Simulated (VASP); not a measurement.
Input of a VASP 6.6.1 run:

Contents of INCAR:

```
SYSTEM = O
PREC     = Accurate       ! precision mode
ENCUT    = 520            ! plane-wave cutoff, eV
EDIFF    = 1E-6           ! SCF threshold, eV
ISMEAR   = -1             ! smearing method
SIGMA    = 0.02           ! smearing width, eV
LREAL    = Auto         
LASPH    = .TRUE.         ! aspherical terms in the spheres
NELM     = 150            ! most SCF steps
ALGO     = Normal         ! electronic algorithm
ISIF     = 2              ! what is computed and relaxed
LWAVE    = .FALSE.        ! write WAVECAR
LCHARG   = .FALSE.        ! write CHGCAR
ISPIN    = 2              ! spin polarisation
MAGMOM   = 1 1 1 1 1 1 1 1 1 1 1 1 1 1 1 1 1 1 1 1 1 1 1 1 ! initial moments
LORBIT   = 11             ! projections on sites
GGA      = PE             ! functional
IVDW     = 12             ! dispersion correction
NBANDS   = 94             ! bands
```

KPOINTS

```
Automatic mesh
0
G
  1 1 1
  0 0 0
```

File POSCAR:

```
O
1.0
    7.6699000000      0.0000000000      0.0000000000
    0.0000000000      7.6699000000      0.0000000000
    0.0000000000      0.0000000000      7.6699000000
O
24
Direct
    0.9092817377      0.3294567074      0.2575261737
    0.8984993285      0.2268478077      0.3815825500
    0.4240211737      0.6552236665      0.8301672773
    0.4133691443      0.7838302977      0.7432691430
    0.7233601481      0.0131683594      0.6210250460
    0.5704637609      0.0624388845      0.6092647883
    0.6214813752      0.6365141658      0.1843570320
    0.5090157629      0.7399966101      0.2251267944
    0.0998448480      0.5207760205      0.9303380748
    0.1558820845      0.4900063886      0.7852253615
   -0.0599486304      0.7917965032      0.3646983663
    0.0212127929      0.7673372534      0.5048175335
    0.7727480150      0.4500058671      0.6823948161
    0.7161240694      0.5972176951      0.6561232871
    0.2224670465      0.0837950951      0.1889464009
    0.2280733777     -0.0519433109      0.1007705446
    0.3831601455      0.4606578965      0.4048553436
    0.2735889647      0.4028083808      0.3082960664
    0.5884170589      0.2082817247      0.1514752474
    0.5961616188      0.2459614858     -0.0046806347
    0.8222662616      0.9524635263      0.0262193770
    0.9081474335      0.8598286809     -0.0822174996
    0.1637831002      0.0583710348      0.7272193901
    0.1615796816      0.1448910677      0.5956140237
```

Potentials or basis: VASP PAW PBE potentials, release 64 (O).

The run is started by

```console
$ cat potpaw_PBE.64/O/POTCAR > POTCAR
$ mpirun -np 1 vasp_gam > vasp.out
```

(1) What does it give for the pressure?

(2) What does it give for the site moments?

(3) Predict the net moment.

Answers

(1) 1.7 GPa.

(2) O +0.81, +0.82, +0.80, +0.83 μB.

(3) 24.00 μB per cell.

Caveat: the k points lie up to 0.82 Å⁻¹ apart; the standard files for N, O and F lose accuracy on very short bonds.

The PBE+D3(BJ) single point behind this (24 atoms in its input) took 81 s of wall time on one MPI rank of AMD EPYC 9R14 (Zen 4). The host was shared with other jobs.
